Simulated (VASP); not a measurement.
GaN, 4 atoms in the cell. It takes space group P6_3mc (No. 186, hexagonal). Conventional cell: a = 3.009 Å, b = 3.009 Å, c = 4.901 Å, α = 90.00°, β = 90.00°, γ = 120.00°. Within 2.4 Å of Ga (site symmetry 3m) lie 4 N at 1.84 Å. N (site symmetry 3m) has 4 Ga at 1.84 Å within 2.4 Å.  This cell differs from its parent crystal: strain -5.5%.

```yaml
Program: VASP 6.6.1
Task: single point
Functional: PBE
Potentials_or_basis: VASP PAW PBE potentials, release 64 (Ga_d, N)
Cutoff: 520 eV
k_mesh: 12 × 12 × 6
Occupations: fermi-dirac, width 0.02 eV
Spin: no spin polarisation
Dipole_correction: no
Further_INCAR_settings: ALGO = Normal; EDIFF = 1e-06; NBANDS = 26
```

Potentials or basis: VASP PAW PBE potentials, release 64 (Ga_d, N).

Run with:

```sh
$ cat potpaw_PBE.64/Ga_d/POTCAR potpaw_PBE.64/N/POTCAR > POTCAR
$ mpirun -np 1 vasp_std > vasp.out
```

Hardware: 1 thread of Intel Xeon 8259CL (shared host).

Problem. How long does it take, and how much memory?

Solution. Run time: 110 s on 1 thread of Intel Xeon 8259CL, on a shared host, peak memory 0.19 GiB. Counts: scf iterations 13, k points 76.
